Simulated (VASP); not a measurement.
# SiPb2: single point with PBE

Crystal: SiPb2.

```xyz
3
Lattice="0.0000 3.4993 3.4993 3.4993 0.0000 3.4993 3.4993 3.4993 0.0000" Properties=species:S:1:pos:R:3 pbc="T T T"
Si    0.0000    0.0000    0.0000
Pb    1.7497    1.7497    1.7497
Pb    5.2490    5.2490    5.2490
```

```json
{"Program": "VASP 6.6.1", "Task": "single point", "Functional": "PBE", "Potentials or basis": "VASP PAW PBE potentials, release 64 (Si, Pb_d)", "Cutoff": "500 eV", "k mesh": "4 × 4 × 4", "Occupations": "gaussian, width 0.05 eV", "Spin": "no spin polarisation", "Dipole correction": "no", "Further INCAR settings": "ALGO = Normal; EDIFF = 1e-06; NBANDS = 23"}
```

- Pressure: 3.3 GPa
- Band gap on the k mesh: zero (bands 16 and 17 overlap by 0.79 eV)

Levels at points of the mesh, in eV from the Fermi level:
```
           k point  band 14  band 15  band 16  band 17  band 18  band 19
(0.00, 0.00, 0.00)    -0.98    -0.98    -0.98    -0.80    -0.80    -0.80
(0.50, 0.00, 0.00)    -2.09    -2.09    -0.44    -0.01    -0.01     3.88
(0.50, 0.50, 0.00)    -3.74    -3.74    -1.05     2.71     4.11     4.11
```

Run time: 16 s on 1 thread of Intel Xeon 8481C (shared host), peak memory 0.2 GiB.

Caveat: the k points lie up to 0.39 Å⁻¹ apart, too coarse for converged energies and pressures of a metal; spin-orbit coupling is left out, which moves the levels of the heavy elements.
